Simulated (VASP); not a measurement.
# Hf (Im-3m) in VASP: single point with revPBE

Aim: the single point of Hf with revPBE.

Everything below comes from runs of VASP 6.6.1. Logs are shortened: lines on timing, memory, paths and dates and some standing lists are left out, and cuts for length are marked.

### Step 1. The cell of the first run

Symmetry: Im-3m, No. 229, cubic system. The conventional cell has a = 3.574 Å, b = 3.574 Å, c = 3.574 Å, α = 90.00°, β = 90.00°, γ = 90.00°. Hf (site symmetry m-3m) has 14 Hf at 3.10 to 3.57 Å within 4.1 Å.

This isn't the form of Hf at room conditions, which is hcp.

### Step 2. Single point, revPBE

File INCAR:

```
SYSTEM = Hf
PREC = Accurate
ENCUT = 500
EDIFF = 1E-6
ISMEAR = -1
SIGMA = 0.1
LREAL = .FALSE.
LASPH = .TRUE.
NELM = 120
ALGO = Normal
ISIF = 2
LWAVE = .FALSE.
LCHARG = .FALSE.
GGA = RE
NBANDS = 11
GGA_COMPAT = .FALSE.
```

File KPOINTS:

```
regular mesh
0
G
  12 12 12
  0 0 0
```

File POSCAR:

```
Hf
1.0
   -1.7871701070      1.7871701070      1.7871701070
    1.7871701070     -1.7871701070      1.7871701070
    1.7871701070      1.7871701070     -1.7871701070
Hf
1
Direct
    0.0000000000      0.0000000000      0.0000000000
```

Potentials or basis: VASP PAW PBE potentials, release 64 (Hf_pv).

The run is started by

```bash
cat potpaw_PBE.64/Hf_pv/POTCAR > POTCAR
mpirun -np 1 vasp_std > vasp.out
```

OUTCAR:

```text
SYSTEM = Hf
   PREC = Accurate
   ENCUT = 500
   EDIFF = 1E-6
   ISMEAR = -1
   LREAL = .FALSE.
   LASPH = .TRUE.
   NELM = 120
   ISIF = 2
   GGA = RE

 ion  position               nearest neighbor table
   1  0.000  0.000  0.000-

  LATTYP: Found a body centered cubic cell.
 ALAT       =     3.5743402140

  Lattice vectors:

 A1 = (  -1.7871701070,   1.7871701070,   1.7871701070)
 A2 = (   1.7871701070,  -1.7871701070,   1.7871701070)
 A3 = (   1.7871701070,   1.7871701070,  -1.7871701070)

Analysis of symmetry for initial positions (statically):
=====================================================================
 Subroutine PRICEL returns:
 Original cell was already a primitive cell.

 Routine SETGRP: Setting up the symmetry group for a
 body centered cubic supercell.

 Subroutine GETGRP returns: Found 48 space group operations
 (whereof 48 operations were pure point group operations)
 out of a pool of 48 trial point group operations.

The static configuration has the point symmetry O_h .

Analysis of symmetry for dynamics (positions and initial velocities):
=====================================================================
 Subroutine PRICEL returns:
 Original cell was already a primitive cell.

 Routine SETGRP: Setting up the symmetry group for a
 body centered cubic supercell.

 Subroutine GETGRP returns: Found 48 space group operations
 (whereof 48 operations were pure point group operations)
 out of a pool of 48 trial point group operations.

The dynamic configuration has the point symmetry O_h .

 Subroutine INISYM returns: Found 48 space group operations
 (whereof 48 operations are pure point group operations),
 and found     1 'primitive' translations

----------------------------------------------------------------------------------------

                                     Primitive cell

  volume of cell :      22.8327

  direct lattice vectors                    reciprocal lattice vectors
    -1.787170107  1.787170107  1.787170107     0.000000000  0.279771913  0.279771913
     1.787170107 -1.787170107  1.787170107     0.279771913  0.000000000  0.279771913
     1.787170107  1.787170107 -1.787170107     0.279771913  0.279771913  0.000000000

  length of vectors
     3.095469427  3.095469427  3.095469427     0.395657234  0.395657234  0.395657234

  position of ions in fractional coordinates (direct lattice)
     0.000000000  0.000000000  0.000000000

  ion indices of the primitive-cell ions
   primitive index   ion index
                 1           1

----------------------------------------------------------------------------------------

 KPOINTS: regular mesh

Automatic generation of k-mesh.
 Grid dimensions read from file:
 generate k-points for:   12   12   12

 Generating k-lattice:

  Cartesian coordinates                     Fractional coordinates (reciprocal lattice)
     0.000000000  0.023314326  0.023314326     0.083333333  0.000000000  0.000000000
     0.023314326  0.000000000  0.023314326     0.000000000  0.083333333  0.000000000
     0.023314326  0.023314326  0.000000000     0.000000000  0.000000000  0.083333333

  Length of vectors
     0.032971436  0.032971436  0.032971436

  Shift w.r.t. Gamma in fractional coordinates (k-lattice)
     0.000000000  0.000000000  0.000000000

 Subroutine IBZKPT returns following result:
 ===========================================

 Found     72 irreducible k-points:

 Following reciprocal coordinates:
            Coordinates               Weight
  0.000000  0.000000  0.000000      1.000000
  0.083333  0.000000  0.000000     12.000000
  0.166667  0.000000  0.000000     12.000000
  0.250000  0.000000  0.000000     12.000000
  0.333333  0.000000  0.000000     12.000000
  0.416667  0.000000  0.000000     12.000000
[... 16 lines left out ...]
  0.333333  0.083333  0.083333     24.000000
  0.416667  0.083333  0.083333     12.000000
 [... further k-points ...]
   k-points           NKPTS =     72   k-points in BZ     NKDIM =     72   number of bands    NBANDS=     11
   number of dos      NEDOS =    301   number of ions     NIONS =      1
   total plane-waves  NPLWV =  13824
   dimension x,y,z NGX =    24 NGY =   24 NGZ =   24
   dimension x,y,z NGXF=    48 NGYF=   48 NGZF=   48
   ions per type =               1
   NGX,Y,Z   is equivalent  to a cutoff of  12.89, 12.89, 12.89 a.u.
   NGXF,Y,Z  is equivalent  to a cutoff of  25.78, 25.78, 25.78 a.u.
 SYSTEM =  Hf
   PREC   = accura    normal or accurate (medium, high low for compatibility)
   ISTART =      0    job   : 0-new  1-cont  2-samecut
   ICHARG =      2    charge: 1-file 2-atom 10-const
   ISPIN  =      1    spin polarized calculation?
   LNONCOLLINEAR =      F non collinear calculations
   LSORBIT =      F    spin-orbit coupling
   LASPH  =      T    aspherical Exc in radial PAW
   ENCUT  =  500.0 eV  36.75 Ry    6.06 a.u.   5.64  5.64  5.64*2*pi/ulx,y,z
   NELM   =    120;   NELMIN=  2; NELMDL= -5     # of ELM steps
   EDIFF  = 0.1E-05   stopping-criterion for ELM
   LREAL  =      F    real-space projection
   EDIFFG = 0.1E-04   stopping-criterion for IOM
   NSW    =      0    number of steps for IOM
   IBRION =     -1    ionic relax: 0-MD 1-quasi-New 2-CG
   NFREE  =      0    steps in history (QN), initial steepest desc. (CG)
   ISIF   =      2    stress and relaxation
   ISYM   =      2    0-nonsym 1-usesym 2-fastsym
   POTIM  = 0.5000    time-step for ionic-motion
   TEBEG  =    0.0;   TEEND  =   0.0 temperature during run
   PSTRESS=    0.0 pullay stress
   NELECT =      10.0000    total number of electrons
   NUPDOWN=      -1.0000    fix difference up-down
   EMIN   =  10.00;   EMAX   =-10.00  energy-range for DOS
   EFERMI =   0.00;   METHOD = LEGACY
   ISMEAR =    -1;   SIGMA  =   0.10  broadening in eV -4-tet -1-fermi 0-gaus
   EFERMI_NEDOS =   21; number of points for ismear=-14 and -15
   IALGO  =     38    algorithm
   IMIX   =      4    mixing-type and parameters
     AMIX     =   0.40;   BMIX     =  1.00
     AMIX_MAG =   1.60;   BMIX_MAG =  1.00
  volume/ion in A,a.u.               =      22.83       154.08
  Fermi-wavevector in a.u.,A,eV,Ry     =   1.243242  2.349386 21.029848  1.545650
  Thomas-Fermi vector in A             =   2.377561
   LORBIT       =      0    0 simple, 1 ext, 2 COOP (PROOUT), +10 PAW based schemes
   GGA     = RE    functional components
   LHFCALC =     F    Hartree Fock is set to
   AEXX    =    0.0000 exact exchange contribution
   IVDW    =     0    specifies the selected vdW correction
   LEPSILON=     F    determine dielectric tensor
   LRPA    =     F    only Hartree local field effects (RPA)
 non-spin polarized calculation
  energy-cutoff  :      500.00
  volume of cell :       22.83
 maximum number of plane-waves:       603
   NGX = 11   NGY = 11   NGZ = 11

 number of electron      10.0000002 magnetization

 Free energy of the ion-electron system (eV)
  ---------------------------------------------------
  ext. energy  EPLUGINS =         0.00000000
  ---------------------------------------------------
  free energy    TOTEN  =        -9.43142978 eV

  energy without entropy =       -9.36451913  energy(sigma->0) =       -9.39797446

 E-fermi :   4.5164     XC(G=0): -11.1457

 val. band max:        4.5099692682   @ k =  -0.4167  -0.4167   0.1667
 cond. band min:       4.5739025966   @ k =  -0.2500   0.3333   0.0833
 fundamental gap:      0.0639333284
 Fermi energy:         4.5163822443

 k-point     1 :       0.0000    0.0000    0.0000
  band No.  band energies     occupation
      1     -25.4304      2.00000
      2     -25.4304      2.00000
      3     -25.4304      2.00000
      4      -2.4570      2.00000
      5       6.0477      0.00000
      6       6.0477      0.00000
      7       6.0477      0.00000
      8       8.7635      0.00000
      9       8.7635      0.00000
     10      17.6670      0.00000
     11      17.6670      0.00000

 k-point     2 :       0.0833    0.0000    0.0000
  band No.  band energies     occupation
      1     -25.4846      2.00000
      2     -25.4474      2.00000
      3     -25.4306      2.00000
      4      -2.2078      2.00000
      5       5.8731      0.00000
      6       5.9726      0.00000
      7       6.2932      0.00000
      8       8.4976      0.00000
      9       8.7616      0.00000
     10      17.7858      0.00000
     11      17.8980      0.00000

 k-point     3 :       0.1667    0.0000    0.0000
  band No.  band energies     occupation
      1     -25.6300      2.00000
      2     -25.4936      2.00000
      3     -25.4311      2.00000
      4      -1.5056      2.00000
      5       5.4392      0.00020
      6       5.6282      0.00003
      7       7.0150      0.00000
      8       8.1822      0.00000
      9       8.7892      0.00000
     10      17.7541      0.00000
     11      18.2629      0.00000

 k-point     4 :       0.2500    0.0000    0.0000
  band No.  band energies     occupation
      1     -25.8226      2.00000
      2     -25.5559      2.00000
      3     -25.4319      2.00000
      4      -0.5016      2.00000
      5       4.9240      0.03337
      6       5.0732      0.00761
      7       8.1649      0.00000
      8       8.2689      0.00000
      9       8.9089      0.00000
     10      17.7236      0.00000
     11      17.7470      0.00000
[... 239 lines left out ...]
 k-point    22 :       0.2500    0.0833    0.0833
  band No.  band energies     occupation
      1     -26.0141      2.00000
      2     -25.6209      2.00000
      3     -25.4787      2.00000
      4       0.9535      2.00000
      5       4.2647      1.85066
      6       4.4102      1.48589
      7       8.7104      0.00000
      8       9.2341      0.00000
      9      10.4818      0.00000
     10      16.1480      0.00000
     11      16.9221      0.00000

 k-point    23 :       0.3333    0.0833    0.0833
  band No.  band energies     occupation
      1     -26.1058      2.00000
      2     -25.6866      2.00000
      3     -25.4822      2.00000
      4       1.5779      2.00000
      5       4.0187      1.98630
      6       4.7257      0.21949
      7       8.8459      0.00000
      8       9.4930      0.00000
      9      11.8828      0.00000
     10      14.1568      0.00000
     11      15.8680      0.00000

 k-point    24 :       0.4167    0.0833    0.0833
  band No.  band energies     occupation
      1     -26.1380      2.00000
      2     -25.7113      2.00000
      3     -25.4834      2.00000
      4       1.7213      2.00000
      5       3.9355      1.99402
      6       5.0934      0.00622
      7       8.8147      0.00000
      8       9.6038      0.00000
      9      12.6044      0.00000
     10      13.3222      0.00000
     11      15.4721      0.00000

 [... further k-points ...]

------------------------ aborting loop because EDIFF is reached ----------------------------------------

  FORCE on cell =-STRESS in cart. coord.  units (eV):
  Direction    XX          YY          ZZ          XY          YZ          ZX
  --------------------------------------------------------------------------------------
  -------------------------------------------------------------------------------------
  Total       -0.0619580     -0.0619580     -0.0619580      0.0000000     -0.0000000     -0.0000000
  in kB       -4.3476100     -4.3476100     -4.3476100      0.0000000     -0.0000000     -0.0000000
  external PRESSURE =      -4.3476100 kB  Pullay stress =       0.0000000 kB

 VOLUME and BASIS-vectors are now :
 -----------------------------------------------------------------------------
  energy-cutoff  :      500.00
  volume of cell :       22.83
      direct lattice vectors                 reciprocal lattice vectors
    -1.787170107  1.787170107  1.787170107     0.000000000  0.279771913  0.279771913
     1.787170107 -1.787170107  1.787170107     0.279771913  0.000000000  0.279771913
     1.787170107  1.787170107 -1.787170107     0.279771913  0.279771913  0.000000000

 POSITION                                       TOTAL-FORCE (eV/Angst)
 -----------------------------------------------------------------------------------
      0.00000      0.00000      0.00000        -0.000000      0.000000      0.000000
 -----------------------------------------------------------------------------------
    total drift:                                0.000000      0.000000      0.000000

  FREE ENERGIE OF THE ION-ELECTRON SYSTEM (eV)
  ---------------------------------------------------
  free  energy   TOTEN  =        -9.4314297817 eV

  energy  without entropy=       -9.3645191330  energy(sigma->0) =       -9.39797446
```

Run time: 8 s. Hardware: 1 thread of Intel Xeon 8481C, shared host; peak memory 0.15 GiB.

What came out:

```
Free energy            : -9.4314 eV
Pressure               : -0.4 GPa
Band gap on the k mesh : zero (bands 5 and 6 overlap by 2.17 eV)
```

Caveat: the PAW data sets were made with another functional, which shifts forces and pressure a little; spin-orbit coupling is left out, which moves the levels of the heavy elements.

The gap in the log of VASP goes by the Fermi energy; the results here count the filled bands.